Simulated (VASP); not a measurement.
TePb: elastic constants with LDA

The system is TePb.

```xyz
2
Lattice="4.0023 0.0000 0.0000 0.0000 4.0023 0.0000 0.0000 0.0000 4.0023" Properties=species:S:1:pos:R:3 pbc="T T T"
Pb    0.0000    0.0000    0.0000
Te    2.0011    2.0011    2.0011
```

```json
{"Program": "VASP 6.6.1", "Task": "elastic constants", "Functional": "LDA", "Potentials or basis": "VASP PAW LDA potentials, release 64 (Pb_d, Te)", "Cutoff": "600 eV", "k mesh": "5 × 5 × 5", "Occupations": "fermi-dirac, width 0.05 eV", "Spin": "no spin polarisation", "Dipole correction": "no", "Ions in elastic constants": "relaxed", "Further INCAR settings": "ALGO = Normal; EDIFF = 1e-08; NBANDS = 17; IBRION = 6; POTIM = 0.015; NSW = 1; ISIF = 3"}
```

```json
{
 "Elastic constants C11, C12, C44": "31, 35, 16 GPa",
 "Voigt bulk modulus": "34 GPa",
 "Highest phonon frequency at Γ, LO-TO splitting left out": "0 cm⁻¹",
 "Most unstable mode": "44i cm⁻¹"
}
```

Phonon frequencies in cm⁻¹ (negative: imaginary):
```csv
q point,frequencies
"(0.000, 0.000, 0.000)",-44 -44 -44 0 0 0
```

Elastic tensor in Voigt notation (GPa, in the Cartesian axes of the cell as first typed):
```
31 35 35  0  0  0
35 31 35  0  0  0
35 35 31  0  0  0
 0  0  0 16  0  0
 0  0  0  0 16  0
 0  0  0  0  0 16
```

Clamped-ion elastic tensor (GPa):
```
31 35 35  0  0  0
35 31 35  0  0  0
35 35 31  0  0  0
 0  0  0 16  0  0
 0  0  0  0 16  0
 0  0  0  0  0 16
```

It took 4.7 min on 1 thread of Intel Xeon 8259CL, on a shared host, peak memory 0.24 GiB.

On the elastic constants: the cell is under a tension of 4.3 GPa (a pressure of −4.3 GPa), the mean of the first three numbers on OUTCAR's first "in kB" line. By convention, VASP's IBRION = 6 tables give the curvature of the energy in logarithmic strain, while the moduli and stability follow from the slopes of stress against strain. In a stressed cell the two differ by the pressure in the nine constants of the upper-left block (C11, C12, …, C33). So 4.3 GPa was taken from those nine, and the others, such as C44, are unchanged. That makes C11 31 GPa in place of 35, and the Voigt bulk modulus 34 GPa in place of 38.

Caveat: the cell is under stress, which shifts elastic constants; some modes are imaginary; the elastic tensor has a negative eigenvalue, so either the cell is unstable as it stands or the mesh is too thin.
